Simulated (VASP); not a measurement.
The system is KTaO3.

```
K Ta O
1.0
     3.98830    0.00000    0.00000
     0.00000    3.98830    0.00000
     0.00000    0.00000    3.98830
K Ta O
1 1 3
Direct
  0.50000 0.50000 0.50000
  0.00000 0.00000 0.00000
  0.50000 0.00000 0.00000
  0.00000 0.50000 0.00000
  0.00000 0.00000 0.50000
```

- Program: VASP 6.6.1
- Task: relaxation of cell and atoms
- Functional: PBE
- Potentials or basis: VASP PAW PBE potentials, release 64 (K_sv, Ta_pv, O)
- Cutoff: 600 eV
- k mesh: 5 × 5 × 5
- Occupations: fermi-dirac, width 0.05 eV
- Spin: no spin polarisation

At the start: pressure 5.9 GPa; volume 12.69 Å³/atom.

Problem. Where does the relaxation end?

Solution. Over 3 steps the energy falls by 6.8 meV/atom and the volume is 13.07 Å³/atom (+3.0 %); space group Pm-3m (No. 221, to 0.1 Å) before and after.

Step by step:
```tsv
step	energy change (eV)	largest force (eV/Å)	pressure (GPa)	volume (Å³)
1	0.0000	0.0000	5.91	63.44
2	0.0187	0.0000	-6.49	67.83
3	-0.0339	0.0000	-0.04	65.35
```

Final structure:
```cif
data_structure
_symmetry_space_group_name_H-M 'P 1'
_symmetry_Int_Tables_number 1
_cell_length_a 4.0278
_cell_length_b 4.0278
_cell_length_c 4.0278
_cell_angle_alpha 90.000
_cell_angle_beta 90.000
_cell_angle_gamma 90.000
_cell_volume 65.35
loop_
_atom_site_label
_atom_site_type_symbol
_atom_site_fract_x
_atom_site_fract_y
_atom_site_fract_z
_atom_site_occupancy
K1 K 0.50000 0.50000 0.50000 1
Ta1 Ta 0.00000 0.00000 0.00000 1
O1 O 0.50000 0.00000 0.00000 1
O2 O 0.00000 0.50000 0.00000 1
O3 O 0.00000 0.00000 0.50000 1
```

Cost: the PBE cell relaxation behind this (5 atoms in its input) took 40 s (wall time) on one MPI rank of Intel Xeon 8481C. Command: `mpirun -np 1 vasp_std > vasp.out`. The host was shared with other jobs, which can slow a run.
